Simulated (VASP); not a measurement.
# InGa3N4 (Pm) in VASP: a series of runs

The runs below take InGa3N4 through single point, relaxation of cell and atoms, with PBEsol.

Everything below comes from runs of VASP 6.6.1. Logs are shortened: lines on timing, memory, paths and dates and some standing lists are left out, and cuts for length are marked.

### Step 1. The cell of the first run

Symmetry: Pm, No. 6, monoclinic system. The conventional cell has a = 5.322 Å, b = 3.260 Å, c = 5.686 Å, α = 90.00°, β = 90.12°, γ = 90.00°. In (site symmetry m) has 4 N at 2.09 to 2.15 Å within 2.8 Å. Ga (site symmetry m) has 4 N at 1.91 to 1.98 Å within 2.5 Å. Ga (site symmetry m) has 4 N at 1.92 to 1.99 Å within 2.5 Å. Within 2.6 Å of Ga (site symmetry m) lie 4 N at 1.96 to 1.99 Å. Within 2.6 Å of N (site symmetry m) lie 3 Ga at 1.98 Å and 1 In at 2.15 Å. N (site symmetry m) has 4 Ga at 1.98 to 1.99 Å within 2.6 Å. Within 2.5 Å of N (site symmetry m) lie 2 Ga at 1.91 to 1.92 Å and 2 In at 2.09 Å. Within 2.6 Å of N (site symmetry m) lie 3 Ga at 1.96 Å and 1 In at 2.12 Å.

### Step 2. Single point, PBEsol

File INCAR:

```
SYSTEM = InGa3N4
PREC = Accurate ; ENCUT = 520
EDIFF = 1E-6 ; ISMEAR = 0
SIGMA = 0.02 ; LREAL = .FALSE.
LASPH = .TRUE. ; NELM = 100
ALGO = Normal ; ISIF = 2
LWAVE = .FALSE. ; LCHARG = .TRUE.
GGA = PS ; LELF = .TRUE.
LVHAR = .TRUE. ; NBANDS = 46
```

File KPOINTS:

```
Automatic mesh
0
G
  8 6 6
  0 0 0
```

File POSCAR:

```
InGa3N4
1.0
   -3.2603458779      0.0000000000      0.0000000000
    0.0000000000      0.0056640489     -5.3216175195
    0.0000000000     -5.6856324733      0.0060390334
In Ga N
1 3 4
Direct
    0.5000000000     -0.0002072267      0.1644678816
    0.0000000000      0.0029973719      0.6664913256
    1.0000000000      0.4988402330      0.3396934307
    0.5000000000      0.5008161908      0.8274581550
    0.5000000000      0.5959161511      0.1648606346
    0.0000000000      0.6309530923      0.6679099347
    1.0000000000      0.1379908860      0.3563775411
    0.5000000000      0.1326933015      0.8127410967
```

Potentials or basis: VASP PAW PBE potentials, release 64 (In_d, Ga_d, N).

On the command line:

```console
$ cat potpaw_PBE.64/In_d/POTCAR potpaw_PBE.64/Ga_d/POTCAR potpaw_PBE.64/N/POTCAR > POTCAR
$ mpirun -np 1 vasp_std > vasp.out
```

OUTCAR:

```text
SYSTEM = InGa3N4
   PREC = Accurate
   ENCUT = 520
   EDIFF = 1E-6
   ISMEAR = 0
   LREAL = .FALSE.
   LASPH = .TRUE.
   NELM = 100
   ISIF = 2
   GGA = PS

 ion  position               nearest neighbor table
   1  0.500  1.000  0.164-   7 2.09   7 2.09   8 2.12   5 2.15   2 3.27   2 3.27   3 3.27   3 3.27
                             4 3.27   3 3.28   3 3.28   4 3.29   2 3.29   2 3.29
   2  0.000  0.003  0.666-   7 1.91   8 1.96   8 1.96   6 1.98   1 3.27   1 3.27   1 3.29   1 3.29

   3  0.000  0.499  0.340-   7 1.92   5 1.98   5 1.98   6 1.99   1 3.27   1 3.27   1 3.28   1 3.28

   4  0.500  0.501  0.827-   8 1.96   5 1.98   6 1.99   6 1.99   1 3.27   1 3.29
   5  0.500  0.596  0.165-   3 1.98   3 1.98   4 1.98   1 2.15
   6  0.000  0.631  0.668-   2 1.98   4 1.99   4 1.99   3 1.99
   7  0.000  0.138  0.356-   2 1.91   3 1.92   1 2.09   1 2.09
   8  0.500  0.133  0.813-   2 1.96   2 1.96   4 1.96   1 2.12

  LATTYP: Found a simple monoclinic cell.
 ALAT       =     5.3216205338
 B/A-ratio  =     0.6126603461
 C/A-ratio  =     1.0684030634
 COS(beta)  =    -0.0021265017

  Lattice vectors:

 A1 = (   0.0000000000,   0.0056640489,  -5.3216175195)
 A2 = (   3.2603458779,   0.0000000000,   0.0000000000)
 A3 = (   0.0000000000,  -5.6856324733,   0.0060390334)

Analysis of symmetry for initial positions (statically):
=====================================================================
 Subroutine PRICEL returns:
 Original cell was already a primitive cell.

 Routine SETGRP: Setting up the symmetry group for a
 simple monoclinic supercell.

 Subroutine GETGRP returns: Found  2 space group operations
 (whereof  2 operations were pure point group operations)
 out of a pool of  4 trial point group operations.

The static configuration has the point symmetry C_1h.

Analysis of symmetry for dynamics (positions and initial velocities):
=====================================================================
 Subroutine PRICEL returns:
 Original cell was already a primitive cell.

 Routine SETGRP: Setting up the symmetry group for a
 simple monoclinic supercell.

 Subroutine GETGRP returns: Found  2 space group operations
 (whereof  2 operations were pure point group operations)
 out of a pool of  4 trial point group operations.

The dynamic configuration has the point symmetry C_1h.

 Subroutine INISYM returns: Found  2 space group operations
 (whereof  2 operations are pure point group operations),
 and found     1 'primitive' translations

----------------------------------------------------------------------------------------

                                     Primitive cell

  volume of cell :      98.6474

  direct lattice vectors                    reciprocal lattice vectors
    -3.260345878  0.000000000  0.000000000    -0.306715924  0.000000000  0.000000000
     0.000000000  0.005664049 -5.321617520     0.000000000 -0.000199593 -0.187913003
     0.000000000 -5.685632473  0.006039033     0.000000000 -0.175882127 -0.000187200

  length of vectors
     3.260345878  5.321620534  5.685635680     0.306715924  0.187913109  0.175882226

  position of ions in fractional coordinates (direct lattice)
     0.500000000  0.999792773  0.164467882
     0.000000000  0.002997372  0.666491326
     0.000000000  0.498840233  0.339693431
     0.500000000  0.500816191  0.827458155
     0.500000000  0.595916151  0.164860635
     0.000000000  0.630953092  0.667909935
     0.000000000  0.137990886  0.356377541
     0.500000000  0.132693301  0.812741097

  ion indices of the primitive-cell ions
   primitive index   ion index
                 1           1
                 2           2
                 3           3
                 4           4
                 5           5
                 6           6
                 7           7
                 8           8

----------------------------------------------------------------------------------------

 KPOINTS: Automatic mesh

Automatic generation of k-mesh.
 Grid dimensions read from file:
 generate k-points for:    8    6    6

 Generating k-lattice:

  Cartesian coordinates                     Fractional coordinates (reciprocal lattice)
    -0.038339491  0.000000000  0.000000000     0.125000000  0.000000000  0.000000000
     0.000000000 -0.000033266 -0.031318834     0.000000000  0.166666667  0.000000000
     0.000000000 -0.029313688 -0.000031200     0.000000000 -0.000000000  0.166666667

  Length of vectors
     0.038339491  0.031318852  0.029313704

  Shift w.r.t. Gamma in fractional coordinates (k-lattice)
     0.000000000  0.000000000  0.000000000

 Subroutine IBZKPT returns following result:
 ===========================================

 Found    100 irreducible k-points:

 Following reciprocal coordinates:
            Coordinates               Weight
  0.000000  0.000000  0.000000      1.000000
  0.125000  0.000000  0.000000      2.000000
  0.250000  0.000000  0.000000      2.000000
  0.375000  0.000000  0.000000      2.000000
  0.500000  0.000000  0.000000      1.000000
  0.000000  0.166667 -0.000000      2.000000
[... 16 lines left out ...]
  0.250000  0.000000  0.166667      4.000000
  0.375000  0.000000  0.166667      4.000000
 [... further k-points ...]
   k-points           NKPTS =    100   k-points in BZ     NKDIM =    100   number of bands    NBANDS=     46
   number of dos      NEDOS =    301   number of ions     NIONS =      8
   total plane-waves  NPLWV =  40320
   dimension x,y,z NGX =    24 NGY =   40 NGZ =   42
   dimension x,y,z NGXF=    48 NGYF=   80 NGZF=   84
   ions per type =               1   3   4
   NGX,Y,Z   is equivalent  to a cutoff of  12.24, 12.50, 12.28 a.u.
   NGXF,Y,Z  is equivalent  to a cutoff of  24.48, 24.99, 24.56 a.u.
 SYSTEM =  InGa3N4
   PREC   = accura    normal or accurate (medium, high low for compatibility)
   ISTART =      0    job   : 0-new  1-cont  2-samecut
   ICHARG =      2    charge: 1-file 2-atom 10-const
   ISPIN  =      1    spin polarized calculation?
   LNONCOLLINEAR =      F non collinear calculations
   LSORBIT =      F    spin-orbit coupling
   LASPH  =      T    aspherical Exc in radial PAW
   ENCUT  =  520.0 eV  38.22 Ry    6.18 a.u.   6.06  9.89 10.57*2*pi/ulx,y,z
   NELM   =    100;   NELMIN=  2; NELMDL= -5     # of ELM steps
   EDIFF  = 0.1E-05   stopping-criterion for ELM
   LREAL  =      F    real-space projection
   EDIFFG = 0.1E-04   stopping-criterion for IOM
   NSW    =      0    number of steps for IOM
   IBRION =     -1    ionic relax: 0-MD 1-quasi-New 2-CG
   NFREE  =      0    steps in history (QN), initial steepest desc. (CG)
   ISIF   =      2    stress and relaxation
   ISYM   =      2    0-nonsym 1-usesym 2-fastsym
   POTIM  = 0.5000    time-step for ionic-motion
   TEBEG  =    0.0;   TEEND  =   0.0 temperature during run
   PSTRESS=    0.0 pullay stress
   NELECT =      72.0000    total number of electrons
   NUPDOWN=      -1.0000    fix difference up-down
   EMIN   =  10.00;   EMAX   =-10.00  energy-range for DOS
   EFERMI =   0.00;   METHOD = LEGACY
   ISMEAR =     0;   SIGMA  =   0.02  broadening in eV -4-tet -1-fermi 0-gaus
   EFERMI_NEDOS =   21; number of points for ismear=-14 and -15
   IALGO  =     38    algorithm
   IMIX   =      4    mixing-type and parameters
     AMIX     =   0.40;   BMIX     =  1.00
     AMIX_MAG =   1.60;   BMIX_MAG =  1.00
  volume/ion in A,a.u.               =      12.33        83.21
  Fermi-wavevector in a.u.,A,eV,Ry     =   1.473976  2.785411 29.560095  2.172606
  Thomas-Fermi vector in A             =   2.588804
   LORBIT       =      0    0 simple, 1 ext, 2 COOP (PROOUT), +10 PAW based schemes
   GGA     = PS    functional components
   LHFCALC =     F    Hartree Fock is set to
   AEXX    =    0.0000 exact exchange contribution
   IVDW    =     0    specifies the selected vdW correction
   LEPSILON=     F    determine dielectric tensor
   LRPA    =     F    only Hartree local field effects (RPA)
 non-spin polarized calculation
 Gauss-broadening in eV      SIGMA  =   0.02
  energy-cutoff  :      520.00
  volume of cell :       98.65
 maximum number of plane-waves:      2700
   NGX = 13   NGY = 19   NGZ = 21

 number of electron      72.0000018 magnetization

 Free energy of the ion-electron system (eV)
  ---------------------------------------------------
  ext. energy  EPLUGINS =         0.00000000
  ---------------------------------------------------
  free energy    TOTEN  =       -50.64154935 eV

  energy without entropy =      -50.64154935  energy(sigma->0) =      -50.64154935

 E-fermi :   5.9449     XC(G=0): -11.6678

 val. band max:        5.8047964920   @ k =   0.0000   0.0000   0.0000
 cond. band min:       6.7611350957   @ k =   0.0000   0.0000   0.0000
 fundamental gap:      0.9563386037
 Fermi energy:         5.9448881113

 k-point     1 :       0.0000    0.0000    0.0000
  band No.  band energies     occupation
      1      -9.9815      2.00000
      2      -9.3597      2.00000
      3      -9.3514      2.00000
      4      -9.1261      2.00000
      5      -7.7992      2.00000
      6      -7.7979      2.00000
[... 38 lines left out ...]
     45      15.1582      0.00000
     46      15.4759      0.00000

 k-point     2 :       0.1250    0.0000    0.0000
  band No.  band energies     occupation
      1      -9.8883      2.00000
      2      -9.3465      2.00000
      3      -9.3277      2.00000
      4      -9.1201      2.00000
      5      -7.7835      2.00000
      6      -7.7827      2.00000
[... 38 lines left out ...]
     45      15.0428      0.00000
     46      15.2687      0.00000

 k-point     3 :       0.2500    0.0000    0.0000
  band No.  band energies     occupation
      1      -9.6726      2.00000
      2      -9.3352      2.00000
      3      -9.2616      2.00000
      4      -9.1122      2.00000
      5      -7.7749      2.00000
      6      -7.7548      2.00000
[... 1018 lines left out ...]
     45      14.7407      0.00000
     46      15.1688      0.00000

 k-point    24 :       0.3750    0.0000    0.1667
  band No.  band energies     occupation
      1      -9.5132      2.00000
      2      -9.2892      2.00000
      3      -9.2029      2.00000
      4      -9.1241      2.00000
      5      -7.7730      2.00000
      6      -7.7377      2.00000
[... 38 lines left out ...]
     45      14.6804      0.00000
     46      15.0176      0.00000

 [... further k-points ...]
[... 5 lines left out ...]
  --------------------------------------------------------------------------------------
  -------------------------------------------------------------------------------------
  Total       -0.0289646     -0.0297587     -0.0278519      0.0000000      0.0104717      0.0000000
  in kB       -0.4704281     -0.4833244     -0.4523555      0.0000000      0.1700758      0.0000000
  external PRESSURE =      -0.4687027 kB  Pullay stress =       0.0000000 kB

 VOLUME and BASIS-vectors are now :
 -----------------------------------------------------------------------------
  energy-cutoff  :      520.00
  volume of cell :       98.65
      direct lattice vectors                 reciprocal lattice vectors
    -3.260345878  0.000000000  0.000000000    -0.306715924  0.000000000  0.000000000
     0.000000000  0.005664049 -5.321617520     0.000000000 -0.000199593 -0.187913003
     0.000000000 -5.685632473  0.006039033     0.000000000 -0.175882127 -0.000187200

 POSITION                                       TOTAL-FORCE (eV/Angst)
 -----------------------------------------------------------------------------------
     -1.63017     -0.92944     -5.31952         0.000000     -0.002761     -0.006145
      0.00000     -3.78941     -0.01193         0.000000      0.015611     -0.011875
      0.00000     -1.92855     -2.65259         0.000000      0.003583      0.017836
     -1.63017     -4.70179     -2.66016         0.000000     -0.002173      0.005771
     -1.63017     -0.93396     -3.17024         0.000000      0.001179      0.016498
      0.00000     -3.79392     -3.35366         0.000000     -0.002558     -0.003812
      0.00000     -2.02545     -0.73218         0.000000     -0.033556     -0.015808
     -1.63017     -4.62020     -0.70123         0.000000      0.020675     -0.002465
 -----------------------------------------------------------------------------------
    total drift:                               -0.000000      0.001041      0.000359

  FREE ENERGIE OF THE ION-ELECTRON SYSTEM (eV)
  ---------------------------------------------------
  free  energy   TOTEN  =       -50.6415493484 eV

  energy  without entropy=      -50.6415493484  energy(sigma->0) =      -50.64154935
```

Run time: 4.6 min. Hardware: 1 thread of AMD EPYC 9R14 (Zen 4), shared host; peak memory 0.43 GiB.

What came out:

```
Free energy            : -50.6415 eV
Pressure               : 0.0 GPa
Largest force          : 0.037 eV/Å
Band gap on the k mesh : 0.96 eV, direct
```

Forces on the atoms (eV/Å):
```
In   0.000 -0.003 -0.006
Ga   0.000  0.016 -0.012
Ga   0.000  0.004  0.018
Ga   0.000 -0.002  0.006
N    0.000  0.001  0.016
N    0.000 -0.003 -0.004
N    0.000 -0.034 -0.016
N    0.000  0.021 -0.002
```

Levels at points of the mesh, in eV from the valence-band top:
| k point | band 33 | band 34 | band 35 | band 36 | band 37 | band 38 | band 39 | band 40 |
| --- | --- | --- | --- | --- | --- | --- | --- | --- |
| (0.00, 0.00, 0.00) | -0.95 | -0.26 | -0.14 | 0.00 | 0.96 | 3.46 | 4.55 | 5.02 |
| (0.50, 0.00, 0.00) | -2.14 | -2.09 | -2.05 | -1.92 | 4.90 | 5.32 | 5.64 | 6.09 |
| (0.00, 0.50, 0.00) | -0.93 | -0.85 | -0.49 | -0.29 | 3.05 | 3.37 | 3.86 | 4.30 |
| (0.50, 0.50, 0.00) | -2.03 | -1.86 | -1.86 | -1.15 | 4.81 | 5.02 | 5.30 | 5.53 |
| (0.00, 0.00, 0.50) | -0.90 | -0.85 | -0.82 | -0.28 | 3.22 | 3.54 | 5.08 | 5.45 |
| (0.50, 0.00, 0.50) | -2.25 | -2.23 | -1.17 | -0.96 | 4.30 | 4.46 | 4.75 | 4.79 |
| (0.00, 0.50, 0.50) | -1.58 | -1.57 | -1.55 | -0.71 | 3.77 | 4.46 | 4.57 | 5.12 |
| (0.50, 0.50, 0.50) | -2.10 | -1.91 | -1.56 | -1.50 | 3.60 | 3.63 | 3.77 | 4.27 |

Caveat: the PAW data sets were made with another functional, which shifts forces and pressure a little; spin-orbit coupling is left out, which moves the levels of the heavy elements.

### Step 3. Relaxation of cell and atoms, PBEsol

File INCAR:

```
SYSTEM = InGa3N4
ALGO = Normal
EDIFF = 1E-6
EDIFFG = -0.005
ENCUT = 600
GGA = PS
IBRION = 2
ISIF = 3
ISMEAR = 0
LASPH = .TRUE.
LCHARG = .FALSE.
LREAL = .FALSE.
LWAVE = .FALSE.
NELM = 100
NSW = 100
PREC = Accurate
SIGMA = 0.02
```

File KPOINTS:

```
k-points
0
G
  8 6 6
  0 0 0
```

File POSCAR:

```
InGa3N4
1.0
   -3.2597547864      0.0000000000      0.0000000000
    0.0000000000      0.0051281707     -5.3202932487
    0.0000000000     -5.6831973717      0.0054675885
In Ga N
1 3 4
Direct
    0.5000000000     -0.0004190147      0.1644869841
    0.0000000000      0.0031117493      0.6664049538
    1.0000000000      0.4987907205      0.3398555663
    0.5000000000      0.5007472951      0.8274773825
    0.5000000000      0.5959572033      0.1649732301
    0.0000000000      0.6310468838      0.6679959854
    1.0000000000      0.1379834274      0.3562228348
    0.5000000000      0.1327817353      0.8125830631
```

Potentials or basis: VASP PAW PBE potentials, release 64 (In_d, Ga_d, N).

On the command line:

```console
$ cat potpaw_PBE.64/In_d/POTCAR potpaw_PBE.64/Ga_d/POTCAR potpaw_PBE.64/N/POTCAR > POTCAR
$ mpirun -np 1 vasp_std > vasp.out
```

It took 19 min on 1 thread of AMD EPYC 9R45 (Zen 5), shared host; peak memory 0.55 GiB.

Results (log left out):

```
Free energy                            : -50.6486 eV
Relaxed volume                         : 12.32 Å³/atom
Relaxed cell                           : a = 3.259 Å, b = 5.320 Å, c = 5.683 Å, α = 90.12°, β = 90.00°, γ = 90.00°
Space group after relaxing (to 0.05 Å) : Pm (No. 6)
Energy gained by relaxing              : 0.0 meV/atom
Ionic steps                            : 8
Pressure after relaxing                : 0.0 GPa
Largest force after relaxing           : 0.004 eV/Å
Band gap on the k mesh                 : 0.96 eV, direct
```

Forces on the atoms (eV/Å):
```
In   0.000 -0.001  0.001
Ga   0.000  0.000 -0.001
Ga   0.000  0.001  0.000
Ga   0.000  0.002  0.002
N    0.000  0.002 -0.004
N    0.000  0.001  0.002
N    0.000 -0.003  0.000
N    0.000 -0.002  0.000
```

Final structure:
```yaml
crystal:
  lattice:
    - [-3.25900, 0.00000, 0.00000]
    - [0.00000, 0.00562, -5.32004]
    - [0.00000, -5.68332, 0.00600]
  atoms:
    - { symbol: In, position: [0.50000, 0.99983, 0.16441] }
    - { symbol: Ga, position: [0.00000, 0.00303, 0.66639] }
    - { symbol: Ga, position: [0.00000, 0.49871, 0.33977] }
    - { symbol: Ga, position: [0.50000, 0.50082, 0.82749] }
    - { symbol: N, position: [0.50000, 0.59566, 0.16491] }
    - { symbol: N, position: [0.00000, 0.63107, 0.66798] }
    - { symbol: N, position: [0.00000, 0.13812, 0.35657] }
    - { symbol: N, position: [0.50000, 0.13275, 0.81248] }
```

Levels at points of the mesh, in eV from the valence-band top:
| k point | band 34 | band 35 | band 36 | band 37 | band 38 | band 39 |
| --- | --- | --- | --- | --- | --- | --- |
| (0.00, 0.00, 0.00) | -0.26 | -0.14 | 0.00 | 0.96 | 3.47 | 4.56 |
| (0.50, 0.00, 0.00) | -2.10 | -2.05 | -1.92 | 4.90 | 5.32 | 5.64 |
| (0.00, 0.50, 0.00) | -0.85 | -0.49 | -0.29 | 3.05 | 3.37 | 3.86 |
| (0.50, 0.50, 0.00) | -1.86 | -1.86 | -1.15 | 4.81 | 5.02 | 5.30 |
| (0.00, 0.00, 0.50) | -0.85 | -0.82 | -0.28 | 3.22 | 3.55 | 5.08 |
| (0.50, 0.00, 0.50) | -2.23 | -1.17 | -0.96 | 4.31 | 4.46 | 4.75 |
| (0.00, 0.50, 0.50) | -1.57 | -1.55 | -0.71 | 3.76 | 4.46 | 4.58 |
| (0.50, 0.50, 0.50) | -1.91 | -1.56 | -1.51 | 3.60 | 3.63 | 3.77 |

Caveat: the PAW data sets were made with another functional, which shifts forces and pressure a little; spin-orbit coupling is left out, which moves the levels of the heavy elements. Expect the measured gap to be larger: semilocal functionals such as PBEsol lack the derivative discontinuity.
